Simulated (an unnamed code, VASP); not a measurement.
# MgIn2N2: VASP beside the unnamed code

```xyz
5
Lattice="1.6526 0.9541 7.6935 -1.6526 0.9541 7.6935 0.0000 -1.9083 7.6935" Properties=species:S:1:pos:R:3 pbc="T T T"
Mg    0.0000    0.0000    0.0000
In    0.0000    0.0000   10.1357
In    0.0000    0.0000   12.9448
N     0.0000    0.0000    6.3901
N     0.0000    0.0000   16.6904
```

Alike in both runs: task single point; functional r2SCAN; k mesh 10 × 10 × 10; no spin polarisation.

|  | VASP | unnamed code |
| --- | --- | --- |
| version | VASP 6.6.1 | unnamed code |
| potentials or method | VASP PAW PBE potentials, release 64 (Mg, In_d, N) | plane waves, PAW |
| plane-wave cutoff (eV) | 520 | 500 |
| occupations | gaussian, width 0.01 eV | fixed |
| valence electrons in the cell | 38 | 46 |

```csv
,VASP,unnamed code,unnamed code less VASP
gap on the k mesh at the Fermi level (eV),0.62,0.60,-0.016
pressure (GPa),0.1,0.0,-0.09
"traceless stress, the component that is largest in VASP (GPa)",-0.15,0.01,+0.156
rms of the force components (eV/Å),0.026,0.000,-0.0255
```

VASP's potentials were made for PBE, not for r2SCAN. Atom by atom the forces differ by 0.026 eV/Å (rms over components). VASP's potentials hold 38 valence electrons a cell and the unnamed code's 46, so a difference there can come from the potentials and not from the codes.

How long it took:

|  | VASP | unnamed code |
| --- | --- | --- |
| wall time | not given | 21 s |
| run on | 1 core | 4 threads |
| processor | Intel Xeon 6975P-C (Granite Rapids) | Intel Xeon at 2.5 GHz (Skylake/Cascade Lake) |
| launch command | `mpirun -np 1 vasp_std > vasp.out` | `dft run input.yaml --threads 4 --pin off --max-ram 4608MiB --backend cpu --events-out ev --progress --plain --runs-dir out` |

Each run was timed once on a host shared with other jobs, which can slow it. A time includes anything else that the run computed. The unnamed code was a development build. These times show the scale of the cost.
